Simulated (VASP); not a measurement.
# Y (P6_3/mmc) in VASP: notebook

Y is run at these levels: PBE; tasks: single point, relaxation of cell and atoms.

All numbers are computed with VASP 6.6.1; they aren't measurements. Logs are shortened: lines on timing, memory, paths and dates and some standing lists are left out, and cuts for length are marked.

### 1 The cell of the first run

Symmetry: P6_3/mmc, No. 194, hexagonal system. The conventional cell has a = 3.657 Å, b = 3.657 Å, c = 5.675 Å, α = 90.00°, β = 90.00°, γ = 120.00°. Within 4.6 Å of Y (site symmetry -6m2) lie 12 Y at 3.54 to 3.66 Å.

### 2 Single point, PBE

Contents of INCAR:

```
PREC = Accurate
ENCUT = 520
EDIFF = 1E-7
ISMEAR = 0
SIGMA = 0.1
LREAL = False
LASPH = True
NELM = 60
ALGO = Fast
ISIF = 2
LWAVE = False
LCHARG = True
GGA = PE
LELF = True
LVHAR = True
NBANDS = 18
```

Contents of KPOINTS:

```
Automatic mesh
0
Gamma
  12 12 8
```

Contents of POSCAR:

```
Y
1.0
    3.6570783875      0.0000000000      0.0000000000
   -1.8285391938      3.1671227872      0.0000000000
    0.0000000000      0.0000000000      5.6749333558
Y
2
Direct
    0.3333333333      0.6666666667      0.2500000000
    0.6666666667      0.3333333333      0.7500000000
```

Potentials or basis: VASP PAW PBE potentials, release 64 (Y_sv).

The run is started by

```
$ cat potpaw_PBE.64/Y_sv/POTCAR > POTCAR
$ mpirun -np 1 vasp_std > vasp.out
```

OUTCAR:

```text
PREC = Accurate
   ENCUT = 520
   EDIFF = 1E-7
   ISMEAR = 0
   LREAL = False
   LASPH = True
   NELM = 60
   ISIF = 2
   GGA = PE

 ion  position               nearest neighbor table
   1  0.333  0.667  0.250-   2 3.54   2 3.54   2 3.54   2 3.54   2 3.54   2 3.54
   2  0.667  0.333  0.750-   1 3.54   1 3.54   1 3.54   1 3.54   1 3.54   1 3.54

  LATTYP: Found a hexagonal cell.
 ALAT       =     3.6570783875
 C/A-ratio  =     1.5517669447

  Lattice vectors:

 A1 = (   3.6570783875,   0.0000000000,   0.0000000000)
 A2 = (  -1.8285391938,   3.1671227872,   0.0000000000)
 A3 = (   0.0000000000,   0.0000000000,   5.6749333558)

Analysis of symmetry for initial positions (statically):
=====================================================================
 Subroutine PRICEL returns:
 Original cell was already a primitive cell.

 Routine SETGRP: Setting up the symmetry group for a
 hexagonal supercell.

 Subroutine GETGRP returns: Found 24 space group operations
 (whereof 12 operations were pure point group operations)
 out of a pool of 24 trial point group operations.

The static configuration has the point symmetry D_3d.
 The point group associated with its full space group is D_6h.

Analysis of symmetry for dynamics (positions and initial velocities):
=====================================================================
 Subroutine PRICEL returns:
 Original cell was already a primitive cell.

 Routine SETGRP: Setting up the symmetry group for a
 hexagonal supercell.

 Subroutine GETGRP returns: Found 24 space group operations
 (whereof 12 operations were pure point group operations)
 out of a pool of 24 trial point group operations.

The dynamic configuration has the point symmetry D_3d.
 The point group associated with its full space group is D_6h.

 Subroutine INISYM returns: Found 24 space group operations
 (whereof 12 operations are pure point group operations),
 and found     1 'primitive' translations

----------------------------------------------------------------------------------------

                                     Primitive cell

  volume of cell :      65.7294

  direct lattice vectors                    reciprocal lattice vectors
     3.657078387  0.000000000  0.000000000     0.273442320  0.157871997  0.000000000
    -1.828539194  3.167122787  0.000000000     0.000000000  0.315743995  0.000000000
     0.000000000  0.000000000  5.674933356     0.000000000  0.000000000  0.176213523

  length of vectors
     3.657078387  3.657078388  5.674933356     0.315743995  0.315743995  0.176213523

  position of ions in fractional coordinates (direct lattice)
     0.333333333  0.666666667  0.250000000
     0.666666667  0.333333333  0.750000000

  ion indices of the primitive-cell ions
   primitive index   ion index
                 1           1
                 2           2

----------------------------------------------------------------------------------------

 KPOINTS: Automatic mesh

Automatic generation of k-mesh.
 Grid dimensions read from file:
 generate k-points for:   12   12    8

 Generating k-lattice:

  Cartesian coordinates                     Fractional coordinates (reciprocal lattice)
     0.022786860  0.013156000  0.000000000     0.083333333  0.000000000  0.000000000
     0.000000000  0.026312000  0.000000000     0.000000000  0.083333333  0.000000000
     0.000000000  0.000000000  0.022026690     0.000000000  0.000000000  0.125000000

  Length of vectors
     0.026312000  0.026312000  0.022026690

  Shift w.r.t. Gamma in fractional coordinates (k-lattice)
     0.000000000  0.000000000  0.000000000

 Subroutine IBZKPT returns following result:
 ===========================================

 Found     95 irreducible k-points:

 Following reciprocal coordinates:
            Coordinates               Weight
  0.000000  0.000000  0.000000      1.000000
  0.083333 -0.000000  0.000000      6.000000
  0.166667 -0.000000  0.000000      6.000000
  0.250000  0.000000  0.000000      6.000000
  0.333333 -0.000000  0.000000      6.000000
  0.416667 -0.000000  0.000000      6.000000
[... 16 lines left out ...]
  0.250000  0.000000  0.125000     12.000000
  0.333333 -0.000000  0.125000     12.000000
 [... further k-points ...]
   k-points           NKPTS =     95   k-points in BZ     NKDIM =     95   number of bands    NBANDS=     18
   number of dos      NEDOS =    301   number of ions     NIONS =      2
   total plane-waves  NPLWV =  32928
   dimension x,y,z NGX =    28 NGY =   28 NGZ =   42
   dimension x,y,z NGXF=    56 NGYF=   56 NGZF=   84
   ions per type =               2
   NGX,Y,Z   is equivalent  to a cutoff of  12.73, 12.73, 12.30 a.u.
   NGXF,Y,Z  is equivalent  to a cutoff of  25.46, 25.46, 24.61 a.u.
 SYSTEM =  unknown system
   PREC   = accura    normal or accurate (medium, high low for compatibility)
   ISTART =      0    job   : 0-new  1-cont  2-samecut
   ICHARG =      2    charge: 1-file 2-atom 10-const
   ISPIN  =      1    spin polarized calculation?
   LNONCOLLINEAR =      F non collinear calculations
   LSORBIT =      F    spin-orbit coupling
   LASPH  =      T    aspherical Exc in radial PAW
   ENCUT  =  520.0 eV  38.22 Ry    6.18 a.u.   6.80  6.80 10.55*2*pi/ulx,y,z
   NELM   =     60;   NELMIN=  2; NELMDL= -5     # of ELM steps
   EDIFF  = 0.1E-06   stopping-criterion for ELM
   LREAL  =      F    real-space projection
   EDIFFG = 0.1E-05   stopping-criterion for IOM
   NSW    =      0    number of steps for IOM
   IBRION =     -1    ionic relax: 0-MD 1-quasi-New 2-CG
   NFREE  =      0    steps in history (QN), initial steepest desc. (CG)
   ISIF   =      2    stress and relaxation
   ISYM   =      2    0-nonsym 1-usesym 2-fastsym
   POTIM  = 0.5000    time-step for ionic-motion
   TEBEG  =    0.0;   TEEND  =   0.0 temperature during run
   PSTRESS=    0.0 pullay stress
   NELECT =      22.0000    total number of electrons
   NUPDOWN=      -1.0000    fix difference up-down
   EMIN   =  10.00;   EMAX   =-10.00  energy-range for DOS
   EFERMI =   0.00;   METHOD = LEGACY
   ISMEAR =     0;   SIGMA  =   0.10  broadening in eV -4-tet -1-fermi 0-gaus
   EFERMI_NEDOS =   21; number of points for ismear=-14 and -15
   IALGO  =     68    algorithm
   IMIX   =      4    mixing-type and parameters
     AMIX     =   0.40;   BMIX     =  1.00
     AMIX_MAG =   1.60;   BMIX_MAG =  1.00
  volume/ion in A,a.u.               =      32.86       221.78
  Fermi-wavevector in a.u.,A,eV,Ry     =   1.136656  2.147969 17.578551  1.291987
  Thomas-Fermi vector in A             =   2.273361
   LORBIT       =      0    0 simple, 1 ext, 2 COOP (PROOUT), +10 PAW based schemes
   GGA     = PE    functional components
   LHFCALC =     F    Hartree Fock is set to
   AEXX    =    0.0000 exact exchange contribution
   IVDW    =     0    specifies the selected vdW correction
   LEPSILON=     F    determine dielectric tensor
   LRPA    =     F    only Hartree local field effects (RPA)
 non-spin polarized calculation
 RMM-DIIS sequential band-by-band and
 Gauss-broadening in eV      SIGMA  =   0.10
  energy-cutoff  :      520.00
  volume of cell :       65.73
 maximum number of plane-waves:      1788
 NGX is ok and might be reduce to    28

 number of electron      22.0000000 magnetization

 Free energy of the ion-electron system (eV)
  ---------------------------------------------------
  ext. energy  EPLUGINS =         0.00000000
  ---------------------------------------------------
  free energy    TOTEN  =       -12.87648383 eV

  energy without entropy =      -12.85878242  energy(sigma->0) =      -12.86763313

 E-fermi :   2.9944     XC(G=0):  -9.4243

 val. band max:        2.9921036742   @ k =   0.3333   0.1667   0.2500
 cond. band min:       3.0039688049   @ k =   0.2500   0.1667   0.2500
 fundamental gap:      0.0118651307
 Fermi energy:         2.9944272439

 k-point     1 :       0.0000    0.0000    0.0000
  band No.  band energies     occupation
      1     -39.6957      2.00000
      2     -39.6195      2.00000
      3     -19.9758      2.00000
      4     -19.5029      2.00000
      5     -19.5029      2.00000
      6     -19.4088      2.00000
[... 10 lines left out ...]
     17       5.7230      0.00000
     18       5.7230      0.00000

 k-point     2 :       0.0833   -0.0000    0.0000
  band No.  band energies     occupation
      1     -39.6923      2.00000
      2     -39.6185      2.00000
      3     -19.9635      2.00000
      4     -19.5268      2.00000
      5     -19.5113      2.00000
      6     -19.4341      2.00000
[... 10 lines left out ...]
     17       5.5368      0.00000
     18       5.5846      0.00000

 k-point     3 :       0.1667   -0.0000    0.0000
  band No.  band energies     occupation
      1     -39.6829      2.00000
      2     -39.6158      2.00000
      3     -19.9282      2.00000
      4     -19.5924      2.00000
      5     -19.5334      2.00000
      6     -19.5017      2.00000
[... 10 lines left out ...]
     17       5.7668      0.00000
     18       5.8507      0.00000

 k-point     4 :       0.2500    0.0000    0.0000
  band No.  band energies     occupation
      1     -39.6694      2.00000
      2     -39.6127      2.00000
      3     -19.8748      2.00000
      4     -19.6825      2.00000
      5     -19.5904      2.00000
      6     -19.5624      2.00000
[... 375 lines left out ...]
      4     -19.5857      2.00000
      5     -19.5292      2.00000
      6     -19.5171      2.00000
[... 10 lines left out ...]
     17       5.8654      0.00000
     18       5.9577      0.00000

 k-point    23 :       0.2500    0.0000    0.1250
  band No.  band energies     occupation
      1     -39.6673      2.00000
      2     -39.6149      2.00000
      3     -19.8699      2.00000
      4     -19.6693      2.00000
      5     -19.6062      2.00000
      6     -19.5575      2.00000
[... 10 lines left out ...]
     17       6.3377      0.00000
     18       6.3836      0.00000

 k-point    24 :       0.3333   -0.0000    0.1250
  band No.  band energies     occupation
      1     -39.6530      2.00000
      2     -39.6125      2.00000
      3     -19.8422      2.00000
      4     -19.7335      2.00000
      5     -19.6869      2.00000
      6     -19.5849      2.00000
[... 10 lines left out ...]
     17       6.9167      0.00000
     18       7.0521      0.00000

 [... further k-points ...]

------------------------ aborting loop because EDIFF is reached ----------------------------------------

  FORCE on cell =-STRESS in cart. coord.  units (eV):
  Direction    XX          YY          ZZ          XY          YZ          ZX
  --------------------------------------------------------------------------------------
  -------------------------------------------------------------------------------------
  Total       -0.0535887     -0.0535887     -0.0443244      0.0000000      0.0000000      0.0000000
  in kB       -1.3062423     -1.3062423     -1.0804225      0.0000000      0.0000000      0.0000000
  external PRESSURE =      -1.2309690 kB  Pullay stress =       0.0000000 kB

 VOLUME and BASIS-vectors are now :
 -----------------------------------------------------------------------------
  energy-cutoff  :      520.00
  volume of cell :       65.73
      direct lattice vectors                 reciprocal lattice vectors
     3.657078387  0.000000000  0.000000000     0.273442320  0.157871997  0.000000000
    -1.828539194  3.167122787  0.000000000     0.000000000  0.315743995  0.000000000
     0.000000000  0.000000000  5.674933356     0.000000000  0.000000000  0.176213523

 POSITION                                       TOTAL-FORCE (eV/Angst)
 -----------------------------------------------------------------------------------
     -0.00000      2.11142      1.41873        -0.000000     -0.000000      0.000000
      1.82854      1.05571      4.25620         0.000000      0.000000      0.000000
 -----------------------------------------------------------------------------------
    total drift:                               -0.000000      0.000000     -0.000000

  FREE ENERGIE OF THE ION-ELECTRON SYSTEM (eV)
  ---------------------------------------------------
  free  energy   TOTEN  =       -12.8764838324 eV

  energy  without entropy=      -12.8587824245  energy(sigma->0) =      -12.86763313
```

It took 2.4 min on 1 thread of Intel Xeon Platinum 8488C (Sapphire Rapids), shared host; peak memory 0.26 GiB.

What came out:

| Quantity | Value |
| --- | --- |
| Free energy | -12.8765 eV |
| Pressure | -0.1 GPa |
| Band gap on the k mesh | zero (bands 11 and 12 overlap by 1.46 eV) |

Levels at points of the mesh, in eV from the Fermi level:
| k point | band 8 | band 9 | band 10 | band 11 | band 12 | band 13 | band 14 | band 15 |
| --- | --- | --- | --- | --- | --- | --- | --- | --- |
| (0.00, 0.00, 0.00) | -22.36 | -4.68 | -1.84 | 0.96 | 1.73 | 1.73 | 2.13 | 2.36 |
| (0.50, 0.00, 0.00) | -22.46 | -1.68 | -1.18 | -0.79 | -0.14 | 1.42 | 1.44 | 2.11 |
| (0.00, 0.00, 0.50) | -22.45 | -3.23 | -3.23 | 0.99 | 0.99 | 1.64 | 1.64 | 1.64 |
| (0.50, 0.00, 0.50) | -22.51 | -1.64 | -1.64 | 0.09 | 0.09 | 1.38 | 1.38 | 2.74 |

### 3 Relaxation of cell and atoms, PBE

This run uses another cell than the first one, of 33.01 Å³/atom.

Contents of INCAR:

```
ALGO = Fast
EDIFF = 1E-6
EDIFFG = -0.005
ENCUT = 600
GGA = PE
IBRION = 2
ISIF = 3
ISMEAR = 0
LASPH = T
LCHARG = F
LREAL = F
LWAVE = F
NELM = 80
NSW = 100
PREC = Accurate
SIGMA = 0.1
```

Contents of KPOINTS:

```
k-points
0
Gamma
  12 12 8
```

Contents of POSCAR:

```
Y
1.0
    3.6474000000      0.0000000000      0.0000000000
   -1.8237000000      3.1587410578      0.0000000000
    0.0000000000      0.0000000000      5.7306000000
Y
2
Direct
    0.3333333333      0.6666666667      0.2500000000
    0.6666666667      0.3333333333      0.7500000000
```

Potentials or basis: VASP PAW PBE potentials, release 64 (Y_sv).

The run is started by

```
$ cat potpaw_PBE.64/Y_sv/POTCAR > POTCAR
$ mpirun -np 1 vasp_std > vasp.out
```

It took 7 min on 1 thread of Intel Xeon Platinum 8488C (Sapphire Rapids), shared host; peak memory 0.3 GiB.

Results (log left out):

| Property | Result |
| --- | --- |
| Free energy | -12.8766 eV |
| Relaxed volume | 32.76 Å³/atom |
| Relaxed cell | a = 3.654 Å, b = 3.654 Å, c = 5.667 Å, α = 90.00°, β = 90.00°, γ = 120.00° |
| Space group after relaxing (to 0.1 Å) | P6_3/mmc (No. 194) |
| Energy gained by relaxing | 0.8 meV/atom |
| Ionic steps | 6 |
| Pressure after relaxing | 0.0 GPa |
| Band gap on the k mesh | zero (bands 11 and 12 overlap by 1.46 eV) |

The path:
| step | energy change (eV) | largest force (eV/Å) | pressure (GPa) | volume (Å³) |
| --- | --- | --- | --- | --- |
| 1 | 0.0000 | 0.0000 | -0.30 | 66.02 |
| 2 | -0.0014 | 0.0000 | 0.04 | 65.44 |
| 3 | -0.0014 | 0.0000 | 0.12 | 65.30 |
| 4 | -0.0016 | 0.0000 | 0.03 | 65.45 |
| 5 | -0.0016 | 0.0000 | 0.04 | 65.47 |
| 6 | -0.0016 | 0.0000 | 0.00 | 65.51 |

Final structure:
```yaml
crystal:
  lattice:
    - [3.65371, 0.00000, 0.00000]
    - [-1.82686, 3.16421, 0.00000]
    - [0.00000, 0.00000, 5.66671]
  atoms:
    - { symbol: Y, position: [0.33333, 0.66667, 0.25000] }
    - { symbol: Y, position: [0.66667, 0.33333, 0.75000] }
```

Levels at points of the mesh, in eV from the Fermi level:
| k point | band 8 | band 9 | band 10 | band 11 | band 12 | band 13 | band 14 | band 15 |
| --- | --- | --- | --- | --- | --- | --- | --- | --- |
| (0.00, 0.00, 0.00) | -22.35 | -4.69 | -1.84 | 0.97 | 1.74 | 1.74 | 2.13 | 2.36 |
| (0.50, 0.00, 0.00) | -22.45 | -1.68 | -1.19 | -0.80 | -0.13 | 1.42 | 1.45 | 2.12 |
| (0.00, 0.00, 0.50) | -22.44 | -3.23 | -3.23 | 1.00 | 1.00 | 1.64 | 1.64 | 1.64 |
| (0.50, 0.00, 0.50) | -22.50 | -1.65 | -1.65 | 0.09 | 0.09 | 1.39 | 1.39 | 2.74 |
